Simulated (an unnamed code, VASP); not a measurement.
**InGa2As3 in VASP and in the unnamed code**

File INCAR:

```
ALGO     = Normal         # electronic algorithm
EDIFF    = 1E-6           # SCF threshold, eV
EDIFFG   = -0.05          # ionic threshold
ENCUT    = 600            # plane-wave cutoff, eV
GGA      = PS             # functional
IBRION   = 2              # ionic algorithm
ISIF     = 3              # what is computed and relaxed
ISMEAR   = 0              # smearing method
LASPH    = T              # aspherical terms in the spheres
LCHARG   = F              # write CHGCAR
LREAL    = F              # projectors in reciprocal space
LWAVE    = F              # write WAVECAR
NELM     = 80             # most SCF steps
NSW      = 80             # ionic steps
PREC     = Accurate       # precision mode
SIGMA    = 0.1            # smearing width, eV
```

The input KPOINTS:

```
k-points
0
Gamma
  4 4 4
```

File POSCAR:

```
InGa2As3
1.0
    5.7011856119     -3.2884097076      0.0000000000
    5.7011856119      3.2884097076      0.0000000000
    0.0000000000      0.0000000000      6.1415573147
In Ga As
2 4 6
Direct
    0.3252227421      0.6747772579      0.9897489538
    0.6747772579      0.3252227421      0.4897489538
    0.0069945023      0.3338844484      0.9926402250
    0.6661155516      0.9930054977      0.9926402250
    0.9930054977      0.6661155516      0.4926402250
    0.3338844484      0.0069945023      0.4926402250
    0.0264767011      0.3336441491      0.3589520516
    0.6663558509      0.9735232989      0.3589520516
    0.9735232989      0.6663558509      0.8589520516
    0.3336441491      0.0264767011      0.8589520516
    0.3078788721      0.6921211279      0.3950674931
    0.6921211279      0.3078788721      0.8950674931
```

Input for the unnamed code:

```yaml
crystal:
  lattice:
    - [5.7011856119, -3.2884097076, 0.0]
    - [5.7011856119, 3.2884097076, 0.0]
    - [0.0, 0.0, 6.1415573147]
  atoms:
    - { symbol: In, position: [0.3252227421, 0.6747772579, 0.9897489538] }
    - { symbol: In, position: [0.6747772579, 0.3252227421, 0.4897489538] }
    - { symbol: Ga, position: [0.0069945023, 0.3338844484, 0.992640225] }
    - { symbol: Ga, position: [0.6661155516, 0.9930054977, 0.992640225] }
    - { symbol: Ga, position: [0.9930054977, 0.6661155516, 0.492640225] }
    - { symbol: Ga, position: [0.3338844484, 0.0069945023, 0.492640225] }
    - { symbol: As, position: [0.0264767011, 0.3336441491, 0.3589520516] }
    - { symbol: As, position: [0.6663558509, 0.9735232989, 0.3589520516] }
    - { symbol: As, position: [0.9735232989, 0.6663558509, 0.8589520516] }
    - { symbol: As, position: [0.3336441491, 0.0264767011, 0.8589520516] }
    - { symbol: As, position: [0.3078788721, 0.6921211279, 0.3950674931] }
    - { symbol: As, position: [0.6921211279, 0.3078788721, 0.8950674931] }
basis:
  ecutwfc: 420
kpoints:
  mp_grid: { grid: [4, 4, 4] }
hamiltonian:
  xc: pbesol
scf:
  occupations: { method: gaussian, width: 0.1 }
output:
  forces: true
  stress: true
  eigenvalues: true
relax:
  adjacent_minimum: "off"
  f_tol: 0.05
  max_steps: 60
  cell: { stress_tol: 0.5 }
```

Alike in both runs: task relaxation of cell and atoms; functional PBEsol; k mesh 4 × 4 × 4; occupations gaussian, width 0.1 eV; no spin polarisation.

```csv
,VASP,unnamed code
version,VASP 6.6.1,unnamed code
potentials or method,"VASP PAW PBE potentials, release 64 (In_d, Ga_d, As), cutoff 600 eV","scalar-relativistic, plane waves, PAW"
valence electrons in the cell,108,168
```

```tsv
	VASP	unnamed code	unnamed code less VASP
gap on the k mesh at the Fermi level, each at its own relaxed structure (eV)	0.13	0.15	+0.017
relaxed volume (Å³/atom)	24.38	24.25	-0.133
relaxed cell length with the largest relative difference (Å)	7.082	7.067	-0.0150
```

VASP's potentials were made for PBE, not for PBEsol. VASP's potentials hold 108 valence electrons a cell and the unnamed code's 168, so a difference there can come from the potentials and not from the codes.

Noted on VASP's run: the volume moved by over 15 %.

Run times:

|  | VASP | unnamed code |
| --- | --- | --- |
| wall time | not given | 213 s |
| run on | 1 core | 2 threads |
| processor | virtual AMD Turin | AMD EPYC 7R43 (Zen 3) |
| launch command | `mpirun -np 1 vasp_std > vasp.out` | `dft run input.yaml --threads 2 --pin off --max-ram 5120MiB --backend cpu --events-out ev --progress --plain --runs-dir out` |

Each run was timed once on a shared host, so it is rough. The unnamed code's time covers its whole relaxation, of 6 steps. The unnamed code was a development build. These times show the scale of the cost.
